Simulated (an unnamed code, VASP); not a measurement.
**One calculation of Ca2Ag3Ge4Ru, two programs**

File INCAR:

```
SYSTEM = Ca2Ag3Ge4Ru
  ALGO = Normal
  EDIFF = 1E-6
  ENCUT = 410
  GGA = PE
  GGA_COMPAT = .False.
  ISIF = 2
  ISMEAR = -1
  LASPH = .True.
  LCHARG = .False.
  LREAL = .False.
  LWAVE = .False.
  NBANDS = 72
  NELM = 120
  PREC = Accurate
  SIGMA = 0.1
```

KPOINTS

```
k-points
0
Gamma
  3 5 4
  0 0 0
```

Contents of POSCAR:

```
Ca2Ag3Ge4Ru
1.0
    0.0189170000      8.5727110000     -0.0519050000
    4.2966590000      0.0094580000      0.0022480000
    2.1502220000      2.1806620000     -5.3833990000
Ag Ru Ge Ca
3 1 4 2
Direct
    0.3784850000      0.2570930000      0.4951130000
    0.1251620000      0.7362300000      0.4828670000
    0.6315790000      0.7216150000      0.4911000000
    0.8678890000      0.2308830000      0.5056490000
    0.1700670000      0.4253440000      0.2245050000
    0.6829100000      0.3784440000      0.2292640000
    0.3178900000      0.6195430000      0.7666850000
    0.7991400000      0.6040160000      0.7995500000
    0.9968330000      0.0134480000      0.9822260000
    0.4909060000      0.0271410000      0.0209170000
```

Input for the unnamed code:

```yaml
crystal:
  lattice:
    - [0.018917, 8.572711, -0.051905]
    - [4.296659, 0.009458, 0.002248]
    - [2.150222, 2.180662, -5.383399]
  atoms:
    - { symbol: Ag, position: [0.378485, 0.257093, 0.495113] }
    - { symbol: Ru, position: [0.867889, 0.230883, 0.505649] }
    - { symbol: Ag, position: [0.125162, 0.73623, 0.482867] }
    - { symbol: Ag, position: [0.631579, 0.721615, 0.4911] }
    - { symbol: Ge, position: [0.170067, 0.425344, 0.224505] }
    - { symbol: Ge, position: [0.68291, 0.378444, 0.229264] }
    - { symbol: Ge, position: [0.31789, 0.619543, 0.766685] }
    - { symbol: Ge, position: [0.79914, 0.604016, 0.79955] }
    - { symbol: Ca, position: [0.996833, 0.013448, 0.982226] }
    - { symbol: Ca, position: [0.490906, 0.027141, 0.020917] }
kpoints:
  mp_grid: { grid: [3, 5, 4], shift: [0.0, 0.0, 0.0] }
magnetization:
  spin_polarized: false
scf:
  occupations: { method: fermi_dirac }
  lower_state_search: "off"
  max_iter: 200
hamiltonian:
  pseudopotentials: { kind: paw }
  xc: pbe
basis:
  ecutwfc: 420
  fft_grid_basis: typed
output:
  forces: true
  stress: true
  eigenvalues: true
  bader: true
  populations: true
  elf: true
  write_potential: true
  volumetric_format: npy
  dos:
    e_range: [-12, 8]
    de: 0.05
    projected: { site_lists: { Ag: [Ag], Ca: [Ca], Ge: [Ge], Ru: [Ru] } }
checkpoint:
  read: saved_state
```

Alike in both runs: task single point; functional PBE; k mesh 3 × 5 × 4; no spin polarisation.

```csv
,VASP,unnamed code
version,VASP 6.6.1,unnamed code
potentials or method,"VASP PAW PBE potentials, release 64 (Ag, Ru_pv, Ge_d, Ca_sv)",PAW plane waves
plane-wave cutoff (eV),410,420
occupations,"fermi-dirac, width 0.1 eV",fermi-dirac
valence electrons in the cell,123,149
```

The unnamed code gave:

| Quantity | Value |
| --- | --- |
| rms of the force components (eV/Å) | 0.868 |

Task: Which values does VASP return?

Result: rms of the force components (eV/Å): 0.869.

VASP's potentials hold 123 valence electrons a cell and the unnamed code's 149, so a difference there can come from the potentials and not from the codes.
